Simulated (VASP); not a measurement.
# AlN in VASP: notebook, part 2 of 2

VASP 6.6.1.

**3. Single point, PBE+D3(BJ) (layers slid over each other)**

File INCAR:

```
SYSTEM = AlN
PREC = Accurate ; ENCUT = 520
EDIFF = 1E-6 ; ISMEAR = 0
SIGMA = 0.05 ; LREAL = .False.
LASPH = .True. ; NELM = 120
ALGO = Normal ; ISIF = 2
LWAVE = .False. ; LCHARG = .True.
LDIPOL = .True. ; IDIPOL = 3
DIPOL = 0.5 0.5 0.409 ; GGA = PE
IVDW = 12 ; LELF = .True.
LVHAR = .True. ; LVACPOTAV = .True.
NBANDS = 16 ; GGA_COMPAT = .False.
NELMDL = -8
```

File KPOINTS:

```
Automatic mesh
0
Gamma
  9 9 1
  0 0 0
```

File POSCAR:

```
AlN
1.0
    3.1210849907      0.0000000000      0.0000000000
   -1.5605424954      2.7029388893      0.0000000000
    0.0000000000      0.0000000000     17.5000000000
Al N
2 2
Direct
    0.3333333333      0.6666666667      0.2571428571
    1.0000000000      0.0000000000      0.5600000000
    0.6666666667      0.3333333333      0.2571428571
    0.6666666667      0.3333333333      0.5600000000
```

Potentials or basis: VASP PAW PBE potentials, release 64 (Al, N).

Launch:

```bash
> cat potpaw_PBE.64/Al/POTCAR potpaw_PBE.64/N/POTCAR > POTCAR
> mpirun -np 1 vasp_std > vasp.out
```

Wall time 40 s (1 thread of Intel Xeon 8481C, shared host); peak memory 0.27 GiB.

Results (log left out):

```
Free energy                : -28.1581 eV
Largest force              : 0.031 eV/Å
Band gap on the k mesh     : 2.60 eV (least direct gap 3.33 eV)
Dispersion energy per atom : -0.105 eV
```

Forces in eV/Å, atoms in the order of the input:
```
Al   0.000  0.000  0.031
Al   0.000  0.000 -0.031
N    0.000  0.000  0.005
N    0.000  0.000 -0.005
```

Levels at points of the mesh, in eV from the valence-band top:
| k point | band 4 | band 5 | band 6 | band 7 | band 8 | band 9 | band 10 | band 11 | band 12 | band 13 |
| --- | --- | --- | --- | --- | --- | --- | --- | --- | --- | --- |
| (0.00, 0.00, 0.00) | -2.20 | -0.73 | -0.73 | -0.73 | -0.73 | 2.60 | 3.34 | 4.83 | 5.79 | 6.12 |

Caveat: the cell differs from its parent crystal (layers slid over each other).

**4. Single point, PBE+D3(BJ) (layers slid over each other)**

File INCAR:

```
SYSTEM = AlN
ALGO     = Normal         ! electronic algorithm
DIPOL    = 0.5 0.5 0.380
EDIFF    = 1E-6           ! SCF threshold, eV
ENCUT    = 520            ! plane-wave cutoff, eV
GGA      = PE             ! functional
GGA_COMPAT= .FALSE.      
IDIPOL   = 3            
ISIF     = 2              ! what is computed and relaxed
ISMEAR   = 0              ! smearing method
IVDW     = 12             ! dispersion correction
LASPH    = .TRUE.         ! aspherical terms in the spheres
LCHARG   = .FALSE.        ! write CHGCAR
LDIPOL   = .TRUE.       
LREAL    = .FALSE.        ! projectors in reciprocal space
LWAVE    = .FALSE.        ! write WAVECAR
NBANDS   = 16             ! bands
NELM     = 120            ! most SCF steps
NELMDL   = -8           
PREC     = Accurate       ! precision mode
SIGMA    = 0.05           ! smearing width, eV
```

File KPOINTS:

```
k-points
0
G
  9 9 1
  0 0 0
```

File POSCAR:

```
AlN
1.0
    3.1210849907      0.0000000000      0.0000000000
   -1.5605424954      2.7029388893      0.0000000000
    0.0000000000      0.0000000000     17.5000000000
Al N
2 2
Direct
    0.3333333333      0.6666666667      0.2571428571
    1.0000000000      0.0000000000      0.5028571429
    0.6666666667      0.3333333333      0.2571428571
    0.6666666667      0.3333333333      0.5028571429
```

Potentials or basis: VASP PAW PBE potentials, release 64 (Al, N).

Launch:

```bash
> cat potpaw_PBE.64/Al/POTCAR potpaw_PBE.64/N/POTCAR > POTCAR
> mpirun -np 1 vasp_std > vasp.out
```

OUTCAR:

```text
SYSTEM = AlN
   EDIFF = 1E-6
   ENCUT = 520
   GGA = PE
   ISIF = 2
   ISMEAR = 0
   IVDW = 12
   LASPH = .TRUE.
   LREAL = .FALSE.
   NELM = 120
   NELMDL = -8
   PREC = Accurate
 IVDW          = 12

 ion  position               nearest neighbor table
   1  0.333  0.667  0.257-   3 1.80   3 1.80   3 1.80
   2  0.000  0.000  0.503-   4 1.80   4 1.80   4 1.80
   3  0.667  0.333  0.257-   1 1.80   1 1.80   1 1.80
   4  0.667  0.333  0.503-   2 1.80   2 1.80   2 1.80

[... 426 lines left out ...]
  Direction    XX          YY          ZZ          XY          YZ          ZX
  --------------------------------------------------------------------------------------
  -------------------------------------------------------------------------------------
  Total      -0.13305    -0.13305    -0.29646     0.00000     0.00000    -0.00000
  in kB      -1.44392    -1.44392    -3.21738     0.00000     0.00000    -0.00000
  external pressure =       -2.04 kB  Pullay stress =        0.00 kB

 VOLUME and BASIS-vectors are now :
 -----------------------------------------------------------------------------
  energy-cutoff  :      520.00
  volume of cell :      147.63
      direct lattice vectors                 reciprocal lattice vectors
     3.121084991  0.000000000  0.000000000     0.320401400  0.184983834  0.000000000
    -1.560542495  2.702938889  0.000000000     0.000000000  0.369967669  0.000000000
     0.000000000  0.000000000 17.500000000     0.000000000  0.000000000  0.057142857

 POSITION                                       TOTAL-FORCE (eV/Angst)
 -----------------------------------------------------------------------------------
     -0.00000      1.80196      4.50000        -0.000000      0.000000      0.068003
      0.00000      0.00000      8.80000         0.000000     -0.000000     -0.068003
      1.56054      0.90098      4.50000        -0.000000     -0.000000     -0.006698
      1.56054      0.90098      8.80000        -0.000000      0.000000      0.006698
 -----------------------------------------------------------------------------------
    total drift:                               -0.000000      0.000000     -0.000018

  FREE ENERGIE OF THE ION-ELECTRON SYSTEM (eV)
  ---------------------------------------------------
  free  energy   TOTEN  =       -28.2095159635 eV

  energy  without entropy=      -28.2095159635  energy(sigma->0) =      -28.20951596

 vacuum level on the upper side and lower side of the slab         3.142         3.143
```

OSZICAR:

```text
N       E                     dE             d eps       ncg     rms          rms(c)
DAV:   1     0.977561271955E+02    0.97756E+02   -0.56853E+03   384   0.752E+02
DAV:   2    -0.197149607692E+02   -0.11747E+03   -0.10428E+03   640   0.167E+02
DAV:   3    -0.350881454025E+02   -0.15373E+02   -0.15208E+02   464   0.691E+01
[... 15 lines left out ...]
DAV:  19    -0.277393245904E+02   -0.30215E-03   -0.31023E-05   464   0.262E-02    0.941E-03
DAV:  20    -0.277393838896E+02   -0.59299E-04   -0.33323E-06   440   0.864E-03    0.140E-03
DAV:  21    -0.277394233548E+02   -0.39465E-04   -0.40939E-06   416   0.751E-03    0.169E-03
DAV:  22    -0.277394248535E+02   -0.14987E-05   -0.21594E-07   368   0.289E-03    0.269E-04
DAV:  23    -0.277394251152E+02   -0.26167E-06   -0.47162E-08   352   0.135E-03
   1 F= -.28209516E+02 E0= -.28209516E+02  d E =-.237525E-14
```

Run time: 33 s. Hardware: 1 thread of Intel Xeon (Emerald Rapids), shared host; peak memory 0.27 GiB.

What came out:

```yaml
Free_energy: -28.2095 eV
Largest_force: 0.068 eV/Å
Band_gap_on_the_k_mesh: 2.43 eV (least direct gap 3.24 eV)
Dispersion_energy_per_atom: -0.118 eV
```

Forces in eV/Å, atoms in the order of the input:
```
Al   0.000  0.000  0.068
Al   0.000  0.000 -0.068
N    0.000  0.000 -0.007
N    0.000  0.000  0.007
```

Caveat: the cell differs from its parent crystal (layers slid over each other).

**5. Overview**

```csv
cell,gap on the mesh (eV),largest force (eV/Å)
"as given, atomic positions A",2.62,0.24
"as given, atomic positions B",2.60,0.03
"as given, atomic positions C",2.43,0.07
```

Alike in all rows: task single point; level PBE+D3(BJ); potentials or basis VASP PAW PBE potentials, release 64 (Al, N); no spin polarisation; k mesh 9 × 9 × 1; cutoff (eV) 520; smearing gaussian 0.05 eV.

Total energies depend on the potentials used, so only differences within one code and one set of settings carry meaning.
